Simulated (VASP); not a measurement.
# Pd (Fm-3m) in VASP: a series of runs, part 2 of 2

VASP 6.6.1. The steps go on from the part before.

### Step 3. Single point, RPBE

This run uses another cell than the first one, of 15.77 Å³/atom.

Contents of INCAR:

```
ALGO     = Normal         # electronic algorithm
EDIFF    = 1E-6           # SCF threshold, eV
ENCUT    = 500            # plane-wave cutoff, eV
GGA      = RP             # functional
GGA_COMPAT= False        
ISIF     = 2              # what is computed and relaxed
ISMEAR   = 0              # smearing method
LASPH    = True           # aspherical terms in the spheres
LCHARG   = True           # write CHGCAR
LELF     = True           # ELF
LREAL    = False          # projectors in reciprocal space
LVHAR    = True         
LWAVE    = False          # write WAVECAR
NBANDS   = 11             # bands
NELM     = 120            # most SCF steps
PREC     = Accurate       # precision mode
SIGMA    = 0.1            # smearing width, eV
```

Contents of KPOINTS:

```
k-points
0
Gamma
  16 16 16
```

Contents of POSCAR:

```
Pd
1.0
    0.0000000000      1.9902706893      1.9902706893
    1.9902706893      0.0000000000      1.9902706893
    1.9902706893      1.9902706893      0.0000000000
Pd
1
Direct
    0.0000000000      0.0000000000      0.0000000000
```

Potentials or basis: VASP PAW PBE potentials, release 64 (Pd).

The run is started by

```sh
$ cat potpaw_PBE.64/Pd/POTCAR > POTCAR
$ mpirun -np 1 vasp_std > vasp.out
```

OUTCAR:

```text
EDIFF = 1E-6
   ENCUT = 500
   GGA = RP
   ISIF = 2
   ISMEAR = 0
   LASPH = True
   LREAL = False
   NELM = 120
   PREC = Accurate

 ion  position               nearest neighbor table
   1  0.000  0.000  0.000-

  LATTYP: Found a face centered cubic cell.
 ALAT       =     3.9805413786

  Lattice vectors:

 A1 = (   0.0000000000,   1.9902706893,   1.9902706893)
 A2 = (   1.9902706893,   0.0000000000,   1.9902706893)
 A3 = (   1.9902706893,   1.9902706893,   0.0000000000)

Analysis of symmetry for initial positions (statically):
=====================================================================
 Subroutine PRICEL returns:
 Original cell was already a primitive cell.

 Routine SETGRP: Setting up the symmetry group for a
 face centered cubic supercell.

 Subroutine GETGRP returns: Found 48 space group operations
 (whereof 48 operations were pure point group operations)
 out of a pool of 48 trial point group operations.

The static configuration has the point symmetry O_h .

Analysis of symmetry for dynamics (positions and initial velocities):
=====================================================================
 Subroutine PRICEL returns:
 Original cell was already a primitive cell.

 Routine SETGRP: Setting up the symmetry group for a
 face centered cubic supercell.

 Subroutine GETGRP returns: Found 48 space group operations
 (whereof 48 operations were pure point group operations)
 out of a pool of 48 trial point group operations.

The dynamic configuration has the point symmetry O_h .

 Subroutine INISYM returns: Found 48 space group operations
 (whereof 48 operations are pure point group operations),
 and found     1 'primitive' translations

----------------------------------------------------------------------------------------

                                     Primitive cell

  volume of cell :      15.7676

  direct lattice vectors                    reciprocal lattice vectors
     0.000000000  1.990270689  1.990270689    -0.251222109  0.251222109  0.251222109
     1.990270689  0.000000000  1.990270689     0.251222109 -0.251222109  0.251222109
     1.990270689  1.990270689  0.000000000     0.251222109  0.251222109 -0.251222109

  length of vectors
     2.814667802  2.814667802  2.814667802     0.435129457  0.435129457  0.435129457

  position of ions in fractional coordinates (direct lattice)
     0.000000000  0.000000000  0.000000000

  ion indices of the primitive-cell ions
   primitive index   ion index
                 1           1

----------------------------------------------------------------------------------------

 KPOINTS: k-points

Automatic generation of k-mesh.
 Grid dimensions read from file:
 generate k-points for:   16   16   16

 Generating k-lattice:

  Cartesian coordinates                     Fractional coordinates (reciprocal lattice)
    -0.015701382  0.015701382  0.015701382     0.062500000  0.000000000  0.000000000
     0.015701382 -0.015701382  0.015701382     0.000000000  0.062500000  0.000000000
     0.015701382  0.015701382 -0.015701382     0.000000000  0.000000000  0.062500000

  Length of vectors
     0.027195591  0.027195591  0.027195591

  Shift w.r.t. Gamma in fractional coordinates (k-lattice)
     0.000000000  0.000000000  0.000000000

 Subroutine IBZKPT returns following result:
 ===========================================

 Found    145 irreducible k-points:

 Following reciprocal coordinates:
            Coordinates               Weight
  0.000000  0.000000  0.000000      1.000000
  0.062500  0.000000  0.000000      8.000000
  0.125000  0.000000  0.000000      8.000000
  0.187500  0.000000  0.000000      8.000000
  0.250000  0.000000  0.000000      8.000000
  0.312500  0.000000  0.000000      8.000000
[... 16 lines left out ...]
 -0.125000  0.062500  0.000000     24.000000
 -0.062500  0.062500  0.000000     12.000000
 [... further k-points ...]
   k-points           NKPTS =    145   k-points in BZ     NKDIM =    145   number of bands    NBANDS=     11
   number of dos      NEDOS =    301   number of ions     NIONS =      1
   total plane-waves  NPLWV =  13824
   dimension x,y,z NGX =    24 NGY =   24 NGZ =   24
   dimension x,y,z NGXF=    48 NGYF=   48 NGZF=   48
   ions per type =               1
   NGX,Y,Z   is equivalent  to a cutoff of  14.18, 14.18, 14.18 a.u.
   NGXF,Y,Z  is equivalent  to a cutoff of  28.35, 28.35, 28.35 a.u.
 SYSTEM =  unknown system
   PREC   = accura    normal or accurate (medium, high low for compatibility)
   ISTART =      0    job   : 0-new  1-cont  2-samecut
   ICHARG =      2    charge: 1-file 2-atom 10-const
   ISPIN  =      1    spin polarized calculation?
   LNONCOLLINEAR =      F non collinear calculations
   LSORBIT =      F    spin-orbit coupling
   LASPH  =      T    aspherical Exc in radial PAW
   ENCUT  =  500.0 eV  36.75 Ry    6.06 a.u.   5.13  5.13  5.13*2*pi/ulx,y,z
   NELM   =    120;   NELMIN=  2; NELMDL= -5     # of ELM steps
   EDIFF  = 0.1E-05   stopping-criterion for ELM
   LREAL  =      F    real-space projection
   EDIFFG = 0.1E-04   stopping-criterion for IOM
   NSW    =      0    number of steps for IOM
   IBRION =     -1    ionic relax: 0-MD 1-quasi-New 2-CG
   NFREE  =      0    steps in history (QN), initial steepest desc. (CG)
   ISIF   =      2    stress and relaxation
   ISYM   =      2    0-nonsym 1-usesym 2-fastsym
   POTIM  = 0.5000    time-step for ionic-motion
   TEBEG  =    0.0;   TEEND  =   0.0 temperature during run
   PSTRESS=    0.0 pullay stress
   NELECT =      10.0000    total number of electrons
   NUPDOWN=      -1.0000    fix difference up-down
   EMIN   =  10.00;   EMAX   =-10.00  energy-range for DOS
   EFERMI =   0.00;   METHOD = LEGACY
   ISMEAR =     0;   SIGMA  =   0.10  broadening in eV -4-tet -1-fermi 0-gaus
   EFERMI_NEDOS =   21; number of points for ismear=-14 and -15
   IALGO  =     38    algorithm
   IMIX   =      4    mixing-type and parameters
     AMIX     =   0.40;   BMIX     =  1.00
     AMIX_MAG =   1.60;   BMIX_MAG =  1.00
  volume/ion in A,a.u.               =      15.77       106.41
  Fermi-wavevector in a.u.,A,eV,Ry     =   1.406542  2.657979 26.917225  1.978360
  Thomas-Fermi vector in A             =   2.528892
   LORBIT       =      0    0 simple, 1 ext, 2 COOP (PROOUT), +10 PAW based schemes
   GGA     = RP    functional components
   LHFCALC =     F    Hartree Fock is set to
   AEXX    =    0.0000 exact exchange contribution
   IVDW    =     0    specifies the selected vdW correction
   LEPSILON=     F    determine dielectric tensor
   LRPA    =     F    only Hartree local field effects (RPA)
 non-spin polarized calculation
 Gauss-broadening in eV      SIGMA  =   0.10
  energy-cutoff  :      500.00
  volume of cell :       15.77
 maximum number of plane-waves:       415
 NGX is ok and might be reduce to    24

 number of electron      10.0000001 magnetization

 Free energy of the ion-electron system (eV)
  ---------------------------------------------------
  ext. energy  EPLUGINS =         0.00000000
  ---------------------------------------------------
  free energy    TOTEN  =        -4.63366457 eV

  energy without entropy =       -4.62110451  energy(sigma->0) =       -4.62738454

 E-fermi :   8.8213     XC(G=0): -12.6586

 val. band max:        8.8157541839   @ k =   0.5000   0.3750   0.0625
 cond. band min:       8.8232288682   @ k =  -0.3750   0.3750   0.1250
 fundamental gap:      0.0074746844
 Fermi energy:         8.8213299073

 k-point     1 :       0.0000    0.0000    0.0000
  band No.  band energies     occupation
      1       2.2175      2.00000
      2       6.2722      2.00000
      3       6.2722      2.00000
      4       6.2722      2.00000
      5       7.7064      2.00000
      6       7.7064      2.00000
      7      25.9432      0.00000
      8      30.3729      0.00000
      9      30.3729      0.00000
     10      30.3729      0.00000
     11      35.1424      0.00000
[... 309 lines left out ...]
 k-point    24 :      -0.0625    0.0625    0.0000
  band No.  band energies     occupation
      1       2.5695      2.00000
      2       6.1422      2.00000
      3       6.3781      2.00000
      4       6.4120      2.00000
      5       7.5886      2.00000
      6       7.7293      2.00000
      7      26.2293      0.00000
      8      28.5469      0.00000
      9      30.0696      0.00000
     10      31.0586      0.00000
     11      35.4709      0.00000

 [... further k-points ...]

------------------------ aborting loop because EDIFF is reached ----------------------------------------

  FORCE on cell =-STRESS in cart. coord.  units (eV):
  Direction    XX          YY          ZZ          XY          YZ          ZX
  --------------------------------------------------------------------------------------
  -------------------------------------------------------------------------------------
  Total       -0.0128885     -0.0128885     -0.0128885      0.0000000      0.0000000      0.0000000
  in kB       -1.3096267     -1.3096267     -1.3096267      0.0000000      0.0000000      0.0000000
  external PRESSURE =      -1.3096267 kB  Pullay stress =       0.0000000 kB

 VOLUME and BASIS-vectors are now :
 -----------------------------------------------------------------------------
  energy-cutoff  :      500.00
  volume of cell :       15.77
      direct lattice vectors                 reciprocal lattice vectors
     0.000000000  1.990270689  1.990270689    -0.251222109  0.251222109  0.251222109
     1.990270689  0.000000000  1.990270689     0.251222109 -0.251222109  0.251222109
     1.990270689  1.990270689  0.000000000     0.251222109  0.251222109 -0.251222109

 POSITION                                       TOTAL-FORCE (eV/Angst)
 -----------------------------------------------------------------------------------
      0.00000      0.00000      0.00000         0.000000      0.000000     -0.000000
 -----------------------------------------------------------------------------------
    total drift:                               -0.000000      0.000000     -0.000000

  FREE ENERGIE OF THE ION-ELECTRON SYSTEM (eV)
  ---------------------------------------------------
  free  energy   TOTEN  =        -4.6336645737 eV

  energy  without entropy=       -4.6211045106  energy(sigma->0) =       -4.62738454
```

Wall time 10 s (1 thread of Intel Xeon (Emerald Rapids), shared host); peak memory 0.15 GiB.

What came out:

* Free energy: -4.6337 eV
* Pressure: -0.1 GPa
* Band gap on the k mesh: zero (bands 5 and 6 overlap by 1.42 eV)

Caveat: the PAW data sets were made with another functional, which shifts forces and pressure a little.

### Step 4. Relaxation of cell and atoms, RPBE

This run uses another cell than the first one, of 15.03 Å³/atom.

Contents of INCAR:

```
SYSTEM = Pd
PREC     = Accurate       ! precision mode
ENCUT    = 500            ! plane-wave cutoff, eV
EDIFF    = 1E-7           ! SCF threshold, eV
ISMEAR   = 0              ! smearing method
SIGMA    = 0.1            ! smearing width, eV
LREAL    = .False.        ! projectors in reciprocal space
LASPH    = .True.         ! aspherical terms in the spheres
NELM     = 120            ! most SCF steps
ALGO     = Normal         ! electronic algorithm
ISIF     = 3              ! what is computed and relaxed
LWAVE    = .False.        ! write WAVECAR
LCHARG   = .False.        ! write CHGCAR
GGA      = RP             ! functional
IBRION   = 2              ! ionic algorithm
NSW      = 100            ! ionic steps
EDIFFG   = -0.05          ! ionic threshold
GGA_COMPAT= .False.      
NELMIN   = 4
```

Contents of KPOINTS:

```
regular mesh
0
Gamma
  8 8 8
  0 0 0
```

Contents of POSCAR:

```
Pd
1.0
    0.0000000000      1.9586507900      1.9586507900
    1.9586507900      0.0000000000      1.9586507900
    1.9586507900      1.9586507900      0.0000000000
Pd
1
Direct
    0.0000000000      0.0000000000      0.0000000000
```

The run is started by

```sh
$ cat potpaw_PBE.64/Pd/POTCAR > POTCAR
$ mpirun -np 1 vasp_std > vasp.out
```

Wall time 18 s (1 thread of Intel Xeon 8481C, shared host); peak memory 0.13 GiB.

Results (log left out):

| Quantity | Value |
| --- | --- |
| Free energy | -4.6169 eV |
| Relaxed volume | 15.83 Å³/atom |
| Relaxed cell | a = 2.818 Å, b = 2.818 Å, c = 2.818 Å, α = 60.00°, β = 60.00°, γ = 60.00° |
| Space group after relaxing (to 0.1 Å) | Fm-3m (No. 225) |
| Energy gained by relaxing | 20.1 meV/atom |
| Ionic steps | 3 |
| Pressure after relaxing | -0.1 GPa |
| Band gap on the k mesh | zero (bands 5 and 6 overlap by 1.41 eV) |

The path:
```
step  energy change (eV)  largest force (eV/Å)  pressure (GPa)  volume (Å³)
   1              0.0000                0.0000            8.66        15.03
   2              0.0073                0.0000           -7.86        16.86
   3             -0.0201                0.0000           -0.09        15.83
```

Final structure:
```yaml
crystal:
  lattice:
    - [0.00000, 1.99286, 1.99286]
    - [1.99286, 0.00000, 1.99286]
    - [1.99286, 1.99286, 0.00000]
  atoms:
    - { symbol: Pd, position: [0.00000, 0.00000, 0.00000] }
```

Levels at points of the mesh, in eV from the Fermi level:
```csv
k point,band 3,band 4,band 5,band 6,band 7,band 8
"(0.00, 0.00, 0.00)",-2.58,-2.58,-1.16,-1.16,17.04,21.45
"(0.50, 0.00, 0.00)",-2.63,-0.09,-0.09,1.11,6.75,16.38
"(0.50, 0.50, 0.00)",-0.12,0.20,0.20,3.32,10.02,12.79
```

Caveat: the PAW data sets were made with another functional, which shifts forces and pressure a little.

### Step 5. Summary

```tsv
task	cell	k mesh	gap on the mesh (eV)	pressure (GPa)
single point	a = 2.818 Å, angles 60.0°, 1 atom	8 × 8 × 8	none	-0.1
single point	a = 2.815 Å, angles 60.0°, 1 atom	16 × 16 × 16	none	-0.1
relaxation of cell and atoms	relaxed from a = 2.770 Å, angles 60.0°, 1 atom	8 × 8 × 8	none	-0.1
```

Alike in all rows: level RPBE; potentials or basis VASP PAW PBE potentials, release 64 (Pd); no spin polarisation; cutoff (eV) 500; smearing gaussian 0.1 eV.

Caveats: the PAW data sets were made with another functional, which shifts forces and pressure a little.

Total energies depend on the potentials used, so only differences within one code and one set of settings carry meaning.

The gap in the log of VASP goes by the Fermi energy; the results here count the filled bands.